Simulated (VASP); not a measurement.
Here is a VASP 6.6.1 calculation.

File INCAR:

```
SYSTEM = DyMgF
PREC = Accurate ; ENCUT = 600
EDIFF = 1E-6 ; ISMEAR = 0
SIGMA = 0.1 ; LREAL = .FALSE.
LASPH = .TRUE. ; NELM = 200
ALGO = Normal ; ISIF = 2
LWAVE = .FALSE. ; LCHARG = .TRUE.
GGA = PE ; LELF = .TRUE.
LVHAR = .TRUE. ; NBANDS = 16
GGA_COMPAT = .FALSE. ; LMAXMIX = 6
```

KPOINTS

```
regular mesh
0
G
  6 6 4
  0 0 0
```

The input POSCAR:

```
DyMgF
1.0
    3.4073365772      0.0000000000      0.0000000000
   -1.7036682886      2.9508400351      0.0000000000
    0.0000000000      0.0000000000      6.2885256347
Dy Mg F
1 1 1
Direct
    0.0000000000      0.0000000000      0.2801699055
    0.6666666667      0.3333333333      0.8679668952
    0.6666666667      0.3333333333      0.5395113293
```

Potentials or basis: VASP PAW PBE potentials, release 64 (Dy_3, Mg, F), 4f in core.

Run with:

```console
$ cat potpaw_PBE.64/Dy_3/POTCAR potpaw_PBE.64/Mg/POTCAR potpaw_PBE.64/F/POTCAR > POTCAR
$ mpirun -np 1 vasp_std > vasp.out
```

**Question.** Estimate the largest force.

**Answer.** 0.109 eV/Å.

**Question.** Estimate the pressure.

**Answer.** -0.1 GPa.

**Question.** Predict the band gap on the k mesh.

**Answer.** Zero (bands 9 and 10 overlap by 0.07 eV).

Forces on the atoms (eV/Å):
```
Dy   0.000  0.000  0.043
Mg   0.000  0.000 -0.109
F    0.000  0.000  0.066
```

Caveat: spin-orbit coupling is left out, which moves the levels of the heavy elements; the 4f electrons are frozen in the core, so they carry no moment and show no levels; the run has no spin polarisation. Spin polarisation is off, so any magnetic state and its effect on volume and gap are missing.

Run time: the PBE single point behind this (3 atoms in its input) took 14 s (wall time) on one MPI rank of AMD EPYC 9R45 (Zen 5). The host was shared, so the time is rough.
